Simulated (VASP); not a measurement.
**Al32O47 (a cell with a defect): single point with r2SCAN**

System: Al32O47 (a cell with a defect).

```
Al O
1.0
     4.80788    2.77583    8.74841
    -4.80788    2.77583    8.74841
     0.00000   -5.55167    8.74841
Al O
32 47
Direct
  0.32456 0.32508 0.32459
  0.43698 0.42004 0.42762
  0.07430 0.07433 0.07390
  0.17405 0.17817 0.17704
  0.32419 0.32452 0.82399
  0.42612 0.42623 0.92687
  0.07487 0.07380 0.57410
  0.17617 0.17615 0.67644
  0.32420 0.82462 0.32380
  0.42659 0.92659 0.42600
  0.07412 0.57353 0.07462
  0.17692 0.67562 0.17672
  0.32441 0.82355 0.82423
  0.42617 0.92581 0.92677
  0.07699 0.57320 0.57206
  0.17669 0.67633 0.67591
  0.81409 0.32269 0.33015
  0.92650 0.42565 0.42514
  0.57371 0.07447 0.07455
  0.67695 0.17602 0.17607
  0.82444 0.32423 0.82368
  0.92678 0.42647 0.92563
  0.57394 0.07213 0.57528
  0.67704 0.17494 0.67814
  0.82488 0.82338 0.32400
  0.92677 0.92629 0.42569
  0.57450 0.57407 0.07394
  0.67647 0.67634 0.17617
  0.82482 0.82351 0.82449
  0.92665 0.92600 0.92670
  0.57405 0.57419 0.57420
  0.67733 0.67570 0.67578
  0.22185 0.02872 0.37510
  0.47214 0.12559 0.27830
  0.02747 0.37575 0.22275
  0.37505 0.22222 0.02814
  0.12550 0.27759 0.47265
  0.27887 0.47183 0.12525
  0.22269 0.02848 0.87489
  0.47341 0.12627 0.77618
  0.02916 0.37515 0.72154
  0.37669 0.22098 0.52799
  0.12530 0.27872 0.97173
  0.28007 0.47135 0.62481
  0.22365 0.52749 0.37447
  0.47289 0.62560 0.27759
  0.02858 0.87522 0.22175
  0.37562 0.72188 0.02820
  0.12568 0.77850 0.47156
  0.27812 0.97269 0.12492
  0.22240 0.52849 0.87504
  0.47237 0.62474 0.77825
  0.02833 0.87537 0.72177
  0.37530 0.72235 0.52833
  0.12551 0.77826 0.97200
  0.27883 0.97160 0.62537
  0.72192 0.02951 0.37546
  0.97093 0.12546 0.27888
  0.53017 0.37454 0.22124
  0.87572 0.22191 0.02787
  0.77809 0.47265 0.12468
  0.72215 0.02796 0.87585
  0.97221 0.12487 0.77861
  0.52907 0.37479 0.72070
  0.87428 0.22227 0.52922
  0.62544 0.27840 0.97146
  0.77888 0.47191 0.62467
  0.72082 0.52900 0.37569
  0.97213 0.62498 0.27841
  0.52860 0.87552 0.22186
  0.87540 0.72206 0.02838
  0.62559 0.77874 0.47182
  0.77866 0.97198 0.12549
  0.72240 0.52840 0.87476
  0.97285 0.62536 0.77758
  0.52887 0.87437 0.72228
  0.87597 0.72208 0.52803
  0.62551 0.77907 0.97121
  0.77755 0.97406 0.62403
```

* Program: VASP 6.6.1
* Task: single point
* Functional: r2SCAN
* Potentials or basis: VASP PAW PBE potentials, release 64 (Al, O)
* Cutoff: 580 eV
* k mesh: 1 × 1 × 1
* Occupations: fermi-dirac, width 0.01 eV
* Spin: no spin polarisation
* Dipole correction: no
* Further INCAR settings: LREAL = Auto; ALGO = Normal; EDIFF = 1e-06; NBANDS = 234

```json
{
  "Pressure": "-8.3 GPa",
  "Largest force": "0.233 eV/Å",
  "Band gap on the k mesh": "4.56 eV"
}
```

Forces in eV/Å, atoms in the order of the input:
```
Al  -0.009  0.009  0.041
Al  -0.178  0.019 -0.149
Al  -0.002  0.000  0.043
Al  -0.008 -0.004 -0.043
Al  -0.009 -0.006  0.057
Al  -0.001  0.005 -0.038
Al  -0.004  0.001  0.040
Al  -0.002  0.000 -0.045
Al   0.010  0.001  0.038
Al   0.006 -0.003 -0.043
Al  -0.004 -0.003  0.042
Al   0.004  0.001 -0.045
Al   0.008 -0.001  0.039
Al   0.006  0.003 -0.050
Al   0.005  0.003  0.043
Al  -0.001 -0.002 -0.039
Al   0.074  0.159  0.148
Al  -0.006  0.006 -0.042
Al   0.002  0.000  0.039
Al  -0.007  0.006 -0.049
Al  -0.003 -0.001  0.036
Al  -0.006 -0.007 -0.036
Al   0.046 -0.087 -0.028
Al   0.051 -0.076  0.032
Al   0.003 -0.001  0.037
Al   0.013 -0.003 -0.050
Al   0.005 -0.005  0.040
Al   0.006 -0.006 -0.038
Al   0.000  0.002  0.047
Al  -0.004 -0.004 -0.044
Al   0.003  0.005  0.049
Al   0.002 -0.006 -0.046
O    0.034 -0.002 -0.001
O    0.026  0.026 -0.002
O   -0.007 -0.019  0.014
O   -0.016  0.032  0.000
O    0.021 -0.033  0.003
O   -0.035  0.002  0.004
O    0.037  0.003  0.003
O    0.024  0.017 -0.003
O   -0.014 -0.027  0.002
O   -0.001  0.028  0.018
O    0.020 -0.033  0.000
O   -0.031 -0.001 -0.001
O    0.015 -0.005 -0.022
O    0.024  0.032  0.010
O   -0.018 -0.030  0.006
O   -0.020  0.031  0.005
O    0.015 -0.029  0.000
O   -0.028  0.001 -0.005
O    0.036  0.002 -0.003
O    0.014  0.028  0.000
O   -0.017 -0.030 -0.003
O   -0.018  0.028 -0.005
O    0.016 -0.026  0.001
O   -0.037  0.002  0.001
O    0.040 -0.008 -0.009
O    0.016  0.026 -0.001
O   -0.019 -0.028  0.003
O   -0.018  0.025  0.002
O   -0.037 -0.003 -0.009
O    0.033  0.004 -0.003
O    0.015  0.031  0.001
O   -0.015 -0.041  0.008
O   -0.019  0.014 -0.013
O    0.017 -0.032  0.002
O   -0.037 -0.006  0.003
O    0.035  0.005  0.000
O    0.015  0.033  0.003
O   -0.021 -0.032 -0.002
O   -0.018  0.031 -0.005
O    0.016 -0.029  0.002
O   -0.035  0.000  0.000
O    0.039  0.002 -0.001
O    0.017  0.026  0.005
O   -0.025 -0.025  0.007
O   -0.021  0.035  0.001
O    0.012 -0.028 -0.004
O   -0.027 -0.005 -0.002
```

Stress tensor (GPa, compression positive):
```
-8.52 -0.27 -0.11
-0.27 -8.20 -0.06
-0.11 -0.06 -8.10
```

Levels at points of the mesh, in eV from the valence-band top:
```
           k point  band 185  band 186  band 187  band 188  band 189  band 190  band 191  band 192  band 193  band 194
(0.00, 0.00, 0.00)     -2.69     -2.55     -2.52     -2.49      0.00      4.56      5.23      5.39      5.89      6.92
```

It took 54 min on 1 thread of Intel Xeon 8259CL, on a shared host, peak memory 1.2 GiB.

Caveat: the k points lie up to 0.79 Å⁻¹ apart; the PAW data sets were made with another functional, which shifts forces and pressure a little.
